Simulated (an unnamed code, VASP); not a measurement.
Two plane-wave programs on Be2C

```
C Be
1.0
     0.00000    2.16500    2.16500
     2.16500    0.00000    2.16500
     2.16500    2.16500    0.00000
C Be
1 2
Cartesian
  0.0000 0.0000 0.0000
  3.2475 3.2475 3.2475
  1.0825 1.0825 1.0825
```

Alike in both runs: task single point; functional RPBE; k mesh 11 × 11 × 11; occupations gaussian, width 0.05 eV; no spin polarisation.

|  | VASP | unnamed code |
| --- | --- | --- |
| version | VASP 6.6.1 | unnamed code |
| potentials or method | VASP PAW PBE potentials, release 64 (C, Be) | unnamed-code PAW |
| plane-wave cutoff (eV) | 600 | 420 |
| valence electrons in the cell | 8 | 8 |

VASP gave:

```
gap on the k mesh at the Fermi level (eV) : 1.24
least direct gap on the mesh (eV)         : 4.19
pressure (GPa)                            : 4.1
```

Q: Estimate the unnamed code's values.

A: gap on the k mesh at the Fermi level (eV): 1.26; least direct gap on the mesh (eV): 4.19; pressure (GPa): 4.0.

VASP's potentials were made for PBE, not for RPBE. The functional is the same, so the differences come from potentials, cutoffs and numerics.

Noted on the unnamed code's run: odd divisions of the mesh miss points on the zone boundary, where band edges often lie, so the gap on the mesh can be too wide.

Cost of the runs:

|  | VASP | unnamed code |
| --- | --- | --- |
| wall time | not given | 1 s |
| run on | 1 core | 1 thread |
| processor | AMD EPYC 7R13 (Zen 3) | Intel Xeon at 2.3 GHz |
| launch command | `mpirun -np 1 vasp_std > vasp.out` | `dft run input.yaml --threads 1 --pin off --max-ram 3584MiB --backend cpu --events-out ev --progress --plain --runs-dir out` |

Each run was timed once on a host shared with other jobs, which can slow it. A run may also have computed things that aren't shown. The unnamed code was a development build. These times show the scale of the cost.
